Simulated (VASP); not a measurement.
**WS2: single point with r2SCAN**

WS2, a slab with vacuum:

```
W S
1.0
     3.18031    0.00000    0.00000
    -1.59016    2.75423    0.00000
     0.00000    0.00000   30.83257
W S
1 2
Direct
  0.33333 0.66667 0.29190
  0.66667 0.33333 0.34248
  0.66667 0.33333 0.24132
```

| Item | Value |
| --- | --- |
| Program | VASP 6.6.1 |
| Task | single point |
| Functional | r2SCAN |
| Potentials or basis | VASP PAW PBE potentials, release 64 (W_sv, S) |
| Cutoff | 520 eV |
| k mesh | 12 × 12 × 1 |
| Occupations | gaussian, width 0.01 eV |
| Spin | no spin polarisation |

The largest force is 0.017 eV/Å. The band gap on the k mesh is 1.92 eV (least direct gap 1.93 eV).

Forces in eV/Å, atoms in the order of the input:
```
W    0.000  0.000  0.000
S    0.000  0.000  0.017
S    0.000  0.000 -0.017
```

Levels at points of the mesh, in eV from the valence-band top:
```csv
k point,band 10,band 11,band 12,band 13,band 14,band 15,band 16,band 17
"(0.00, 0.00, 0.00)",-2.23,-1.77,-1.77,0.00,3.08,3.08,3.24,3.24
"(0.50, 0.00, 0.00)",-3.63,-2.27,-1.43,-0.98,3.01,3.48,4.42,5.01
```

Run time: 5.8 min on 1 thread of Intel(R) Xeon(R) Platinum 8559C (Emerald Rapids), with other jobs on the host, peak memory 0.44 GiB.

Caveat: the PAW data sets were made with another functional, which shifts forces and pressure a little; spin-orbit coupling is left out, which moves the levels of the heavy elements.
